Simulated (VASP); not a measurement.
# Be3ZnSe4 (P-4m2) in VASP: a series of runs, part 2 of 3

VASP 6.6.1.

## (3) Single point, PBE

The input, INCAR:

```
SYSTEM = Be3ZnSe4
PREC = Accurate
ENCUT = 600
EDIFF = 1E-6
ISMEAR = 0
SIGMA = 0.1
LREAL = .FALSE.
LASPH = .TRUE.
NELM = 120
ALGO = Normal
ISIF = 2
LWAVE = .FALSE.
LCHARG = .FALSE.
GGA = PE
NBANDS = 31
GGA_COMPAT = .FALSE.
```

The input, KPOINTS:

```
regular mesh
0
G
  4 4 2
  0 0 0
```

The input, POSCAR:

```
Be3ZnSe4
1.0
    3.7957524587      0.0000000000      0.0000000000
    0.0000000000      3.7957524587      0.0000000000
    0.0000000000      0.0000000000     10.4780848163
Be Zn Se
3 1 4
Direct
    0.5000000000      0.5000000000      0.7371351263
    0.0000000000      0.0000000000      0.5000000000
    0.5000000000      0.5000000000      0.2628648737
    0.0000000000      0.0000000000      0.0000000000
    0.0000000000      0.5000000000      0.8536653920
    0.5000000000      0.0000000000      0.6183525458
    0.5000000000      0.0000000000      0.1463346080
    0.0000000000      0.5000000000      0.3816474542
```

Potentials or basis: VASP PAW PBE potentials, release 64 (Be, Zn, Se).

Started as:

```bash
cat potpaw_PBE.64/Be/POTCAR potpaw_PBE.64/Zn/POTCAR potpaw_PBE.64/Se/POTCAR > POTCAR
mpirun -np 1 vasp_std > vasp.out
```

OUTCAR:

```text
SYSTEM = Be3ZnSe4
   PREC = Accurate
   ENCUT = 600
   EDIFF = 1E-6
   ISMEAR = 0
   LREAL = .FALSE.
   LASPH = .TRUE.
   NELM = 120
   ISIF = 2
   GGA = PE

 ion  position               nearest neighbor table
   1  0.500  0.500  0.737-   5 2.26   5 2.26   6 2.27   6 2.27
   2  0.000  0.000  0.500-   6 2.27   8 2.27   8 2.27   6 2.27
   3  0.500  0.500  0.263-   7 2.26   7 2.26   8 2.27   8 2.27
   4  0.000  0.000  0.000-   5 2.44   7 2.44   5 2.44   7 2.44
   5  0.000  0.500  0.854-   1 2.26   1 2.26   4 2.44   4 2.44
   6  0.500  0.000  0.618-   2 2.27   2 2.27   1 2.27   1 2.27
   7  0.500  0.000  0.146-   3 2.26   3 2.26   4 2.44   4 2.44
   8  0.000  0.500  0.382-   2 2.27   2 2.27   3 2.27   3 2.27

  LATTYP: Found a simple tetragonal cell.
 ALAT       =     3.7957524587
 C/A-ratio  =     2.7604763299

  Lattice vectors:

 A1 = (   3.7957524587,   0.0000000000,   0.0000000000)
 A2 = (   0.0000000000,   3.7957524587,   0.0000000000)
 A3 = (   0.0000000000,   0.0000000000,  10.4780848163)

Analysis of symmetry for initial positions (statically):
=====================================================================
 Subroutine PRICEL returns:
 Original cell was already a primitive cell.

 Routine SETGRP: Setting up the symmetry group for a
 simple tetragonal supercell.

 Subroutine GETGRP returns: Found  8 space group operations
 (whereof  8 operations were pure point group operations)
 out of a pool of 16 trial point group operations.

The static configuration has the point symmetry D_2d.

Analysis of symmetry for dynamics (positions and initial velocities):
=====================================================================
 Subroutine PRICEL returns:
 Original cell was already a primitive cell.

 Routine SETGRP: Setting up the symmetry group for a
 simple tetragonal supercell.

 Subroutine GETGRP returns: Found  8 space group operations
 (whereof  8 operations were pure point group operations)
[... 125 lines left out ...]
   LORBIT       =      0    0 simple, 1 ext, 2 COOP (PROOUT), +10 PAW based schemes
   GGA     = PE    functional components
   LHFCALC =     F    Hartree Fock is set to
   AEXX    =    0.0000 exact exchange contribution
   IVDW    =     0    specifies the selected vdW correction
   LEPSILON=     F    determine dielectric tensor
   LRPA    =     F    only Hartree local field effects (RPA)
 non-spin polarized calculation
 Gauss-broadening in eV      SIGMA  =   0.10
  energy-cutoff  :      600.00
  volume of cell :      150.97
 maximum number of plane-waves:      5067
   NGX = 15   NGY = 15   NGZ = 41

 number of electron      42.0000016 magnetization

 Free energy of the ion-electron system (eV)
  ---------------------------------------------------
  ext. energy  EPLUGINS =         0.00000000
  ---------------------------------------------------
  free energy    TOTEN  =       -32.33398269 eV

  energy without entropy =      -32.33398269  energy(sigma->0) =      -32.33398269

 E-fermi :   3.1354     XC(G=0):  -9.3162

 val. band max:        2.7045417981   @ k =   0.0000   0.0000   0.0000
 cond. band min:       5.2362273453   @ k =   0.0000   0.0000   0.0000
 fundamental gap:      2.5316855472
 Fermi energy:         3.1354214223

 k-point     1 :       0.0000    0.0000    0.0000
  band No.  band energies     occupation
      1     -10.8630      2.00000
      2     -10.2626      2.00000
      3     -10.0513      2.00000
      4      -9.2291      2.00000
      5      -3.6759      2.00000
      6      -3.6675      2.00000
[... 397 lines left out ...]
     30      12.3094      0.00000
     31      12.3601      0.00000

------------------------ aborting loop because EDIFF is reached ----------------------------------------

  FORCE on cell =-STRESS in cart. coord.  units (eV):
  Direction    XX          YY          ZZ          XY          YZ          ZX
  --------------------------------------------------------------------------------------
  -------------------------------------------------------------------------------------
  Total       -0.4928757     -0.4928757      1.0748187      0.0000000     -0.0000000      0.0000000
  in kB       -5.2308265     -5.2308265     11.4069129      0.0000000     -0.0000000      0.0000000
  external PRESSURE =       0.3150866 kB  Pullay stress =       0.0000000 kB

 VOLUME and BASIS-vectors are now :
 -----------------------------------------------------------------------------
  energy-cutoff  :      600.00
  volume of cell :      150.97
      direct lattice vectors                 reciprocal lattice vectors
     3.795752459  0.000000000  0.000000000     0.263452375  0.000000000  0.000000000
     0.000000000  3.795752459  0.000000000     0.000000000  0.263452375  0.000000000
     0.000000000  0.000000000 10.478084816     0.000000000  0.000000000  0.095437288

 POSITION                                       TOTAL-FORCE (eV/Angst)
 -----------------------------------------------------------------------------------
      1.89788      1.89788      7.72376        -0.000000      0.000000      0.003614
      0.00000      0.00000      5.23904         0.000000     -0.000000      0.000000
      1.89788      1.89788      2.75432        -0.000000     -0.000000     -0.003614
      0.00000      0.00000      0.00000        -0.000000     -0.000000      0.000000
      0.00000      1.89788      8.94478        -0.000000     -0.000000      0.002043
      1.89788      0.00000      6.47915        -0.000000     -0.000000      0.007946
      1.89788      0.00000      1.53331        -0.000000     -0.000000     -0.002043
      0.00000      1.89788      3.99893        -0.000000      0.000000     -0.007946
 -----------------------------------------------------------------------------------
    total drift:                                0.000000      0.000000     -0.000000

  FREE ENERGIE OF THE ION-ELECTRON SYSTEM (eV)
  ---------------------------------------------------
  free  energy   TOTEN  =       -32.3339826922 eV

  energy  without entropy=      -32.3339826922  energy(sigma->0) =      -32.33398269
```

OSZICAR:

```text
N       E                     dE             d eps       ncg     rms          rms(c)
DAV:   1     0.275712427232E+03    0.27571E+03   -0.19180E+04   744   0.142E+03
DAV:   2     0.262257037169E+01   -0.27309E+03   -0.25651E+03   772   0.299E+02
DAV:   3    -0.319723225303E+02   -0.34595E+02   -0.34060E+02   915   0.110E+02
DAV:   4    -0.330702457453E+02   -0.10979E+01   -0.10945E+01   961   0.195E+01
DAV:   5    -0.330803470364E+02   -0.10101E-01   -0.10098E-01   918   0.188E+00    0.732E+00
DAV:   6    -0.324256619331E+02    0.65469E+00   -0.11593E+00  1067   0.324E+01    0.519E+00
DAV:   7    -0.323263163288E+02    0.99346E-01   -0.95888E-01   922   0.504E+00    0.167E+00
DAV:   8    -0.323327959996E+02   -0.64797E-02   -0.56369E-02   978   0.150E+00    0.553E-01
DAV:   9    -0.323334961605E+02   -0.70016E-03   -0.12061E-02   931   0.857E-01    0.150E-01
DAV:  10    -0.323337282209E+02   -0.23206E-03   -0.14614E-03  1036   0.558E-01    0.769E-02
DAV:  11    -0.323339285769E+02   -0.20036E-03   -0.52579E-04   899   0.207E-01    0.251E-02
DAV:  12    -0.323339704217E+02   -0.41845E-04   -0.67490E-05   921   0.672E-02    0.115E-02
DAV:  13    -0.323339824201E+02   -0.11998E-04   -0.25668E-05   915   0.259E-02    0.403E-03
DAV:  14    -0.323339826922E+02   -0.27215E-06   -0.27537E-06   907   0.159E-02
   1 F= -.32333983E+02 E0= -.32333983E+02  d E =-.305102E-10
```

Wall time 1.9 min (1 thread of Intel Xeon 8481C, shared host); peak memory 0.29 GiB.

What came out:

```
Free energy            : -32.3340 eV
Pressure               : 0.0 GPa
Largest force          : 0.008 eV/Å
Band gap on the k mesh : 2.53 eV
```

Forces in eV/Å, atoms in the order of the input:
```
Be   0.000  0.000  0.004
Be   0.000  0.000  0.000
Be   0.000  0.000 -0.004
Zn   0.000  0.000  0.000
Se   0.000  0.000  0.002
Se   0.000  0.000  0.008
Se   0.000  0.000 -0.002
Se   0.000  0.000 -0.008
```

Levels at points of the mesh, in eV from the valence-band top:
```csv
k point,band 19,band 20,band 21,band 22,band 23,band 24
"(0.00, 0.00, 0.00)",-0.08,0.00,0.00,2.53,3.00,3.41
"(0.50, 0.00, 0.00)",-0.95,-0.88,-0.46,3.28,3.72,4.43
"(0.50, 0.50, 0.00)",-2.40,-2.40,-2.23,2.78,2.78,3.42
"(0.00, 0.00, 0.50)",-0.87,-0.31,-0.31,2.62,3.11,3.83
"(0.50, 0.00, 0.50)",-1.50,-1.46,-0.46,3.87,4.22,4.26
"(0.50, 0.50, 0.50)",-2.71,-2.64,-2.64,3.83,3.83,3.99
```

## (4) Single point, PBE

This run uses another cell than the first one, of 18.80 Å³/atom.

The input, INCAR:

```
PREC = Accurate ; ENCUT = 600
EDIFF = 1E-6 ; ISMEAR = 0
SIGMA = 0.1 ; LREAL = False
LASPH = True ; NELM = 120
ALGO = Normal ; ISIF = 2
LWAVE = False ; LCHARG = False
GGA = PE ; NBANDS = 31
GGA_COMPAT = False
```

The input, KPOINTS:

```
regular mesh
0
Gamma
  4 4 2
```

The input, POSCAR:

```
Be3ZnSe4
1.0
    3.7465215866      0.0000000000      0.0000000000
    0.0000000000      3.7465215866      0.0000000000
    0.0000000000      0.0000000000     10.7155460299
Be Zn Se
3 1 4
Direct
    0.5000000000      0.5000000000      0.7374427232
    0.0000000000      0.0000000000      0.5000000000
    0.5000000000      0.5000000000      0.2625572768
    0.0000000000      0.0000000000      0.0000000000
    0.0000000000      0.5000000000      0.8542675439
    0.5000000000      0.0000000000      0.6185621954
    0.5000000000      0.0000000000      0.1457324561
    0.0000000000      0.5000000000      0.3814378046
```

Started as:

```bash
cat potpaw_PBE.64/Be/POTCAR potpaw_PBE.64/Zn/POTCAR potpaw_PBE.64/Se/POTCAR > POTCAR
mpirun -np 1 vasp_std > vasp.out
```

Wall time 2.1 min (1 thread of Intel Xeon 8481C, shared host); peak memory 0.29 GiB.

Results (log left out):

- Free energy: -32.3466 eV
- Pressure: 0.3 GPa
- Largest force: 0.047 eV/Å
- Band gap on the k mesh: 2.59 eV

Forces in eV/Å, atoms in the order of the input:
```
Be   0.000  0.000  0.009
Be   0.000  0.000  0.000
Be   0.000  0.000 -0.009
Zn   0.000  0.000  0.000
Se   0.000  0.000 -0.047
Se   0.000  0.000  0.001
Se   0.000  0.000  0.047
Se   0.000  0.000 -0.001
```

Stress tensor (GPa, compression positive):
```
 0.48  0.00  0.00
 0.00  0.48  0.00
 0.00  0.00 -0.02
```

Levels at points of the mesh, in eV from the valence-band top:
```tsv
k point	band 17	band 18	band 19	band 20	band 21	band 22	band 23	band 24	band 25	band 26
(0.00, 0.00, 0.00)	-1.33	-1.33	-0.23	0.00	0.00	2.59	2.97	3.44	3.93	3.97
(0.50, 0.00, 0.00)	-1.41	-1.37	-1.13	-1.08	-0.39	3.20	3.74	4.58	4.77	5.50
(0.50, 0.50, 0.00)	-3.14	-2.71	-2.51	-2.51	-2.41	2.65	2.65	3.26	4.25	5.81
(0.00, 0.00, 0.50)	-1.31	-0.84	-0.84	-0.30	-0.30	2.68	3.16	3.75	4.14	4.42
(0.50, 0.00, 0.50)	-1.85	-1.42	-1.41	-1.38	-0.39	3.79	4.31	4.37	4.49	5.31
(0.50, 0.50, 0.50)	-2.98	-2.86	-2.83	-2.72	-2.72	3.64	3.64	3.78	3.78	3.82
```

A k mesh can miss the band edges.

(Continued in part 3 of 3.)
